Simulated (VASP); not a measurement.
Here is a VASP 6.6.1 calculation.

Contents of POSCAR:

```
Zn2C
1.0
   -0.0104027420      2.5755379272      2.5755379272
    2.5755379272     -0.0104027420      2.5755379272
    2.5755379272      2.5755379272     -0.0104027420
C Zn
1 2
Direct
    0.0000000000      0.0000000000      0.0000000000
    0.2500000000      0.2500000000      0.2500000000
    0.7500000000      0.7500000000      0.7500000000
```

INCAR.step1

```
PREC = Accurate ; ENCUT = 660
ISMEAR = -1 ; SIGMA = 0.02
LREAL = False ; LASPH = True
NELM = 120 ; NBANDS = 21
GGA = PE ; ALGO = Normal
EDIFF = 1E-5 ; LWAVE = True
LCHARG = False ; GGA_COMPAT = False
```

Contents of INCAR.step2:

```
PREC = Accurate ; ENCUT = 660
EDIFF = 1E-6 ; ISMEAR = -1
SIGMA = 0.02 ; LREAL = False
LASPH = True ; NELM = 120
ALGO = Normal ; ISIF = 2
LWAVE = False ; LCHARG = False
METAGGA = R2SCAN ; LMIXTAU = True
NBANDS = 21 ; ISTART = 1
GGA_COMPAT = False
```

File KPOINTS:

```
regular mesh
0
Gamma
  8 8 8
```

Potentials or basis: VASP PAW PBE potentials, release 64 (C, Zn).

Command:

```console
$ cat potpaw_PBE.64/C/POTCAR potpaw_PBE.64/Zn/POTCAR > POTCAR
$ cp INCAR.step1 INCAR
$ mpirun -np 1 vasp_std > vasp.out
$ cp INCAR.step2 INCAR
$ mpirun -np 1 vasp_std > vasp.out
```

(1) Estimate the pressure.

(2) Estimate the band gap on the k mesh.

Results:

(1) 0.0 GPa.

(2) 0.10 eV.

Caveat: the cell differs from its parent crystal (epitaxial 111 strain +0.3%); the structure was generated, so it needn't be the stable form of Zn2C; the PAW data sets were made with another functional, which shifts forces and pressure a little.

Run time: the r2SCAN single point behind this (3 atoms in its input) took 2.6 min (wall time) on one MPI rank of Intel Xeon 8259CL. The host was shared with other jobs, which can slow a run.
